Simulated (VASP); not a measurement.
Rh: relaxation of cell and atoms with PBE

The system is Rh.

```
Rh
1.0
     2.26568    0.00000    0.00000
    -1.13284    1.96213    0.00000
     0.00000    0.00000    3.69370
Rh
2
Direct
  0.33333 0.66667 0.25000
  0.66667 0.33333 0.75000
```

This isn't the form of Rh at room conditions, which is fcc.

```json
{
 "Program": "VASP 6.6.1",
 "Task": "relaxation of cell and atoms",
 "Functional": "PBE",
 "Potentials or basis": "VASP PAW PBE potentials, release 64 (Rh_pv)",
 "Cutoff": "600 eV",
 "k mesh": "19 × 19 × 11",
 "Occupations": "fermi-dirac, width 0.05 eV",
 "Spin": "no spin polarisation",
 "Target pressure": "520 GPa",
 "Dipole correction": "no",
 "Further INCAR settings": "ALGO = Normal; EDIFF = 1e-07; IBRION = 2; EDIFFG = -0.005; NSW = 32; ISIF = 3"
}
```

The relaxed volume is 8.23 Å³/atom, the relaxed cell is a = 2.268 Å, b = 2.268 Å, c = 3.697 Å, α = 90.00°, β = 90.00°, γ = 120.00° and the space group after relaxing (to 0.1 Å) is P6_3/mmc (No. 194). The energy change on relaxing (the run minimises the enthalpy) is -73.7 meV/atom. The ionic steps are 4, the pressure after relaxing is 520.0 GPa and the band gap on the k mesh is zero (bands 15 and 16 overlap by 5.05 eV).

The path:
| step | energy change (eV) | largest force (eV/Å) | pressure (GPa) | volume (Å³) |
| --- | --- | --- | --- | --- |
| 1 | 0.0000 | 0.0000 | 526.04 | 16.42 |
| 2 | -2.2314 | 0.0000 | 434.66 | 17.17 |
| 3 | -0.1508 | 0.0000 | 519.86 | 16.47 |
| 4 | -0.1473 | 0.0000 | 520.00 | 16.47 |

Final structure:
```yaml
crystal:
  lattice:
    - [2.26774, 0.00000, 0.00000]
    - [-1.13387, 1.96392, 0.00000]
    - [0.00000, 0.00000, 3.69711]
  atoms:
    - { symbol: Rh, position: [0.33333, 0.66667, 0.25000] }
    - { symbol: Rh, position: [0.66667, 0.33333, 0.75000] }
```

Levels at points of the mesh, in eV from the Fermi level:
```csv
k point,band 11,band 12,band 13,band 14,band 15,band 16,band 17,band 18,band 19
"(0.00, 0.00, 0.00)",-6.76,-5.58,-5.58,-4.15,-4.15,0.15,0.15,0.92,14.23
```

Run time: 3.7 min on 1 thread of Oxide Virtual Turin-like Processor (shared host), peak memory 0.16 GiB.

Caveat: the cell is relaxed towards a set pressure, so the run minimises the enthalpy, not the energy.
